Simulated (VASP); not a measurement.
# LiY3 (Pm-3m) in VASP: a series of runs

Runs on LiY3. Level: PBEsol. Tasks: single point.

All numbers are computed with VASP 6.6.1; they aren't measurements. Logs are shortened: lines on timing, memory, paths and dates and some standing lists are left out, and cuts for length are marked.

## (1) The cell of the first run

The structure is cubic, space group Pm-3m (No. 221). The conventional cell has a = 4.920 Å, b = 4.920 Å, c = 4.920 Å, α = 90.00°, β = 90.00°, γ = 90.00°. Li (site symmetry m-3m) has 12 Y at 3.48 Å within 4.6 Å. Within 4.6 Å of Y (site symmetry 4/mmm) lie 4 Li at 3.48 Å and 8 Y at 3.48 Å.

## (2) Single point, PBEsol

INCAR reads:

```
SYSTEM = LiY3
  PREC = Accurate
  ENCUT = 750
  EDIFF = 1E-6
  ISMEAR = 1
  SIGMA = 0.1
  LREAL = .FALSE.
  LASPH = .TRUE.
  NELM = 120
  ALGO = Normal
  ISIF = 2
  LWAVE = .FALSE.
  LCHARG = .FALSE.
  GGA = PS
  NBANDS = 26
  GGA_COMPAT = .FALSE.
```

KPOINTS reads:

```
Automatic mesh
0
G
  5 5 5
  0 0 0
```

POSCAR reads:

```
LiY3
1.0
    4.9197070000      0.0000000000      0.0000000000
    0.0000000000      4.9197070000      0.0000000000
    0.0000000000      0.0000000000      4.9197070000
Li Y
1 3
Direct
    0.0000000000      0.0000000000      0.0000000000
    0.5000000000      0.5000000000      0.0000000000
    0.5000000000      0.0000000000      0.5000000000
    0.0000000000      0.5000000000      0.5000000000
```

Potentials or basis: VASP PAW PBE potentials, release 64 (Li_sv, Y_sv).

Started as:

```bash
> cat potpaw_PBE.64/Li_sv/POTCAR potpaw_PBE.64/Y_sv/POTCAR > POTCAR
> mpirun -np 1 vasp_std > vasp.out
```

OUTCAR:

```text
SYSTEM = LiY3
   PREC = Accurate
   ENCUT = 750
   EDIFF = 1E-6
   ISMEAR = 1
   LREAL = .FALSE.
   LASPH = .TRUE.
   NELM = 120
   ISIF = 2
   GGA = PS

 ion  position               nearest neighbor table
   1  0.000  0.000  0.000-   2 3.48   3 3.48   4 3.48   3 3.48   4 3.48   2 3.48   4 3.48   4 3.48
                             2 3.48   3 3.48   3 3.48   2 3.48
   2  0.500  0.500  0.000-   1 3.48   3 3.48   4 3.48   3 3.48   4 3.48   1 3.48   3 3.48   3 3.48
                             1 3.48   4 3.48   4 3.48   1 3.48
   3  0.500  0.000  0.500-   1 3.48   2 3.48   4 3.48   1 3.48   2 3.48   2 3.48   4 3.48   2 3.48
                             1 3.48   4 3.48   1 3.48   4 3.48
   4  0.000  0.500  0.500-   1 3.48   2 3.48   3 3.48   1 3.48   2 3.48   1 3.48   3 3.48   1 3.48
                             2 3.48   3 3.48   2 3.48   3 3.48

  LATTYP: Found a simple cubic cell.
 ALAT       =     4.9197070000

  Lattice vectors:

 A1 = (   4.9197070000,   0.0000000000,   0.0000000000)
 A2 = (   0.0000000000,   4.9197070000,   0.0000000000)
 A3 = (   0.0000000000,   0.0000000000,   4.9197070000)

Analysis of symmetry for initial positions (statically):
=====================================================================
 Subroutine PRICEL returns:
 Original cell was already a primitive cell.

 Routine SETGRP: Setting up the symmetry group for a
 simple cubic supercell.

 Subroutine GETGRP returns: Found 48 space group operations
 (whereof 48 operations were pure point group operations)
 out of a pool of 48 trial point group operations.

The static configuration has the point symmetry O_h .

Analysis of symmetry for dynamics (positions and initial velocities):
=====================================================================
 Subroutine PRICEL returns:
 Original cell was already a primitive cell.

 Routine SETGRP: Setting up the symmetry group for a
 simple cubic supercell.

 Subroutine GETGRP returns: Found 48 space group operations
 (whereof 48 operations were pure point group operations)
 out of a pool of 48 trial point group operations.

The dynamic configuration has the point symmetry O_h .

 Subroutine INISYM returns: Found 48 space group operations
 (whereof 48 operations are pure point group operations),
 and found     1 'primitive' translations

----------------------------------------------------------------------------------------

                                     Primitive cell

  volume of cell :     119.0742

  direct lattice vectors                    reciprocal lattice vectors
     4.919707000  0.000000000  0.000000000     0.203264137  0.000000000  0.000000000
[... 80 lines left out ...]
   NFREE  =      0    steps in history (QN), initial steepest desc. (CG)
   ISIF   =      2    stress and relaxation
   ISYM   =      2    0-nonsym 1-usesym 2-fastsym
   POTIM  = 0.5000    time-step for ionic-motion
   TEBEG  =    0.0;   TEEND  =   0.0 temperature during run
   PSTRESS=    0.0 pullay stress
   NELECT =      36.0000    total number of electrons
   NUPDOWN=      -1.0000    fix difference up-down
   EMIN   =  10.00;   EMAX   =-10.00  energy-range for DOS
   EFERMI =   0.00;   METHOD = LEGACY
   ISMEAR =     1;   SIGMA  =   0.10  broadening in eV -4-tet -1-fermi 0-gaus
   EFERMI_NEDOS =   21; number of points for ismear=-14 and -15
   IALGO  =     38    algorithm
   IMIX   =      4    mixing-type and parameters
     AMIX     =   0.40;   BMIX     =  1.00
     AMIX_MAG =   1.60;   BMIX_MAG =  1.00
  volume/ion in A,a.u.               =      29.77       200.89
  Fermi-wavevector in a.u.,A,eV,Ry     =   1.098761  2.076357 16.425973  1.207275
  Thomas-Fermi vector in A             =   2.235144
   LORBIT       =      0    0 simple, 1 ext, 2 COOP (PROOUT), +10 PAW based schemes
   GGA     = PS    functional components
   LHFCALC =     F    Hartree Fock is set to
   AEXX    =    0.0000 exact exchange contribution
   IVDW    =     0    specifies the selected vdW correction
   LEPSILON=     F    determine dielectric tensor
   LRPA    =     F    only Hartree local field effects (RPA)
 non-spin polarized calculation
 Methfessel and Paxton  Order N= 1 SIGMA  =   0.10
  energy-cutoff  :      750.00
  volume of cell :      119.07
 maximum number of plane-waves:      5595
 NGX is ok and might be reduce to    48

 number of electron      35.9999995 magnetization

 Free energy of the ion-electron system (eV)
  ---------------------------------------------------
  ext. energy  EPLUGINS =         0.00000000
  ---------------------------------------------------
  free energy    TOTEN  =       -21.60317760 eV

  energy without entropy =      -21.60429475  energy(sigma->0) =      -21.60354998

 E-fermi :   2.4753     XC(G=0):  -9.0986

 val. band max:        2.4554759938   @ k =   0.4000   0.0000   0.0000
 cond. band min:       2.5037976885   @ k =   0.4000   0.4000   0.2000
 fundamental gap:      0.0483216947
 Fermi energy:         2.4753246222

 k-point     1 :       0.0000    0.0000    0.0000
  band No.  band energies     occupation
      1     -42.4279      2.00000
      2     -40.2620      2.00000
      3     -40.1682      2.00000
      4     -40.1682      2.00000
      5     -20.4826      2.00000
      6     -20.4826      2.00000
[... 279 lines left out ...]
     25       5.3322      0.00000
     26       5.3372      0.00000

------------------------ aborting loop because EDIFF is reached ----------------------------------------

  FORCE on cell =-STRESS in cart. coord.  units (eV):
  Direction    XX          YY          ZZ          XY          YZ          ZX
  --------------------------------------------------------------------------------------
  -------------------------------------------------------------------------------------
  Total       -1.1917991     -1.1917991     -1.1917991     -0.0000000     -0.0000000      0.0000000
  in kB      -16.0359954    -16.0359954    -16.0359954     -0.0000000     -0.0000000      0.0000000
  external PRESSURE =     -16.0359954 kB  Pullay stress =       0.0000000 kB

 VOLUME and BASIS-vectors are now :
 -----------------------------------------------------------------------------
  energy-cutoff  :      750.00
  volume of cell :      119.07
      direct lattice vectors                 reciprocal lattice vectors
     4.919707000  0.000000000  0.000000000     0.203264137  0.000000000  0.000000000
     0.000000000  4.919707000  0.000000000     0.000000000  0.203264137  0.000000000
     0.000000000  0.000000000  4.919707000     0.000000000  0.000000000  0.203264137

 POSITION                                       TOTAL-FORCE (eV/Angst)
 -----------------------------------------------------------------------------------
      0.00000      0.00000      0.00000         0.000000      0.000000      0.000000
      2.45985      2.45985      0.00000         0.000000      0.000000      0.000000
      2.45985      0.00000      2.45985         0.000000      0.000000      0.000000
      0.00000      2.45985      2.45985         0.000000      0.000000      0.000000
 -----------------------------------------------------------------------------------
    total drift:                                0.000000     -0.000000     -0.000000

  FREE ENERGIE OF THE ION-ELECTRON SYSTEM (eV)
  ---------------------------------------------------
  free  energy   TOTEN  =       -21.6031775975 eV

  energy  without entropy=      -21.6042947528  energy(sigma->0) =      -21.60354998
```

OSZICAR:

```text
N       E                     dE             d eps       ncg     rms          rms(c)
DAV:   1     0.207865731238E+03    0.20787E+03   -0.20008E+04   520   0.169E+03
DAV:   2    -0.221982789220E+01   -0.21009E+03   -0.20471E+03   612   0.370E+02
DAV:   3    -0.216094750224E+02   -0.19390E+02   -0.19113E+02   980   0.623E+01
DAV:   4    -0.226733561873E+02   -0.10639E+01   -0.10604E+01   688   0.169E+01
DAV:   5    -0.227305563139E+02   -0.57200E-01   -0.57186E-01   832   0.309E+00    0.361E+01
DAV:   6    -0.216948216213E+02    0.10357E+01   -0.24666E+00   540   0.541E+00    0.220E+01
DAV:   7    -0.216102524745E+02    0.84569E-01   -0.17655E+00   766   0.503E+00    0.318E+00
DAV:   8    -0.216055794961E+02    0.46730E-02   -0.21848E-01   678   0.183E+00    0.106E+00
DAV:   9    -0.216031539518E+02    0.24255E-02   -0.22611E-02   748   0.873E-01    0.248E-01
DAV:  10    -0.216032197676E+02   -0.65816E-04   -0.27648E-03   774   0.249E-01    0.718E-02
DAV:  11    -0.216031765315E+02    0.43236E-04   -0.27831E-04   668   0.870E-02    0.194E-02
DAV:  12    -0.216031774435E+02   -0.91200E-06   -0.12439E-05   736   0.222E-02    0.751E-03
DAV:  13    -0.216031775975E+02   -0.15396E-06   -0.11626E-06   438   0.572E-03
   1 F= -.21603178E+02 E0= -.21603550E+02  d E =0.111716E-02
```

stdout:

```text
POSCAR found type information on POSCAR LiY
 POSCAR found :  2 types and       4 ions
 scaLAPACK will be used
 -----------------------------------------------------------------------------
|                                                                             |
|                                                                             |
|     You enforced a specific xc type in the INCAR file but a different       |
|     I HOPE YOU KNOW WHAT YOU ARE DOING!                                     |
|                                                                             |
 -----------------------------------------------------------------------------

 LDA part: xc-table for (Slater+PW92), standard interpolation
 POSCAR, INCAR and KPOINTS ok, starting setup
 FFT: planning ... GRIDC
 FFT: planning ... GRID_SOFT
 FFT: planning ... GRID
 WAVECAR not read
 entering main loop
```

It took 59 s on 1 thread of Intel Xeon 8481C, shared host; peak memory 0.36 GiB.

Results:

```
Free energy            : -21.6032 eV
Pressure               : -1.6 GPa
Band gap on the k mesh : zero (bands 18 and 19 overlap by 0.66 eV)
```

Levels at points of the mesh, in eV from the Fermi level:
| k point | band 15 | band 16 | band 17 | band 18 | band 19 | band 20 | band 21 | band 22 |
| --- | --- | --- | --- | --- | --- | --- | --- | --- |
| (0.00, 0.00, 0.00) | -1.95 | -0.74 | -0.74 | -0.37 | -0.37 | -0.37 | 1.95 | 1.95 |

Caveat: the PAW data sets were made with another functional, which shifts forces and pressure a little.

## (3) Single point, PBEsol

INCAR reads:

```
ALGO = Normal
EDIFF = 1E-6
ENCUT = 750
GGA = PS
GGA_COMPAT = False
ISIF = 2
ISMEAR = 1
LASPH = True
LCHARG = False
LREAL = False
LWAVE = False
NBANDS = 26
NELM = 120
PREC = Accurate
SIGMA = 0.1
```

KPOINTS reads:

```
k-points
0
Gamma
  4 4 4
```

POSCAR is that of step 2.

Potentials or basis: VASP PAW PBE potentials, release 64 (Li_sv, Y_sv).

Started as:

```bash
> cat potpaw_PBE.64/Li_sv/POTCAR potpaw_PBE.64/Y_sv/POTCAR > POTCAR
> mpirun -np 1 vasp_std > vasp.out
```

Run time: 1.9 min. Hardware: 1 thread of Intel Xeon 8481C, shared host; peak memory 0.35 GiB.

It converged, with:

- Free energy: -21.6613 eV
- Pressure: -1.6 GPa
- Band gap on the k mesh: zero (bands 18 and 19 overlap by 0.80 eV)

Levels at points of the mesh, in eV from the Fermi level:
```csv
k point,band 13,band 14,band 15,band 16,band 17,band 18,band 19,band 20,band 21,band 22
"(0.00, 0.00, 0.00)",-22.37,-4.46,-1.85,-0.69,-0.69,-0.29,-0.29,-0.29,1.99,1.99
"(0.50, 0.00, 0.00)",-22.42,-3.01,-2.30,-0.93,0.08,0.08,0.11,0.65,1.21,1.21
"(0.50, 0.50, 0.00)",-22.37,-1.66,-1.66,-1.02,-1.02,0.01,0.41,0.63,0.63,1.44
"(0.50, 0.50, 0.50)",-22.37,-1.64,-1.38,-1.38,-1.38,0.51,0.51,0.51,0.98,1.65
```

Caveat: the PAW data sets were made with another functional, which shifts forces and pressure a little.

The gap in the log of VASP goes by the Fermi energy; the results here count the filled bands.